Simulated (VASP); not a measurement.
Here is a VASP 6.6.1 calculation.

INCAR

```
SYSTEM = F
PREC = Accurate ; ENCUT = 520
EDIFF = 1E-8 ; ISMEAR = -1
SIGMA = 0.05 ; LREAL = .FALSE.
LASPH = .TRUE. ; NELM = 120
ALGO = Normal ; ISIF = 2
LWAVE = .FALSE. ; LCHARG = .FALSE.
GGA = PE ; LEFG = .TRUE.
NBANDS = 10 ; GGA_COMPAT = .FALSE.
```

Contents of KPOINTS:

```
Automatic mesh
0
G
  18 18 18
  0 0 0
```

File POSCAR:

```
F
1.0
   -1.3199887533      1.3199887533      1.3608131478
    1.3199887533     -1.3199887533      1.3608131478
    1.3199887533      1.3199887533     -1.3608131478
F
1
Direct
    0.0000000000      0.0000000000      0.0000000000
```

Potentials or basis: VASP PAW PBE potentials, release 64 (F).

The run is started by

```console
$ cat potpaw_PBE.64/F/POTCAR > POTCAR
$ mpirun -np 1 vasp_std > vasp.out
```

Task: Estimate the pressure.

Result: 3.1 GPa.

Task: Estimate the band gap on the k mesh.

Result: Zero (an odd number of electrons rules out a gap without spin polarisation).

Stress tensor (GPa, compression positive):
```
3.42 0.00 0.00
0.00 3.42 0.00
0.00 0.00 2.36
```

Caveat: the cell differs from its parent crystal (x and y stretched by -3 %, z held); the cell stands under pressure; the nearest neighbours stand farther apart than a usual bond; without QUAD_EFG the Cq values of the log hold for a quadrupole moment of 1 mb, not for the nuclei; an odd number of electrons without spin polarisation forces a metal; a magnetic or distorted state may lie lower.

Time and hardware: the VASP run behind this took 29 s of wall time on one MPI rank of Intel Xeon (Emerald Rapids). The host was shared, so the time is rough.
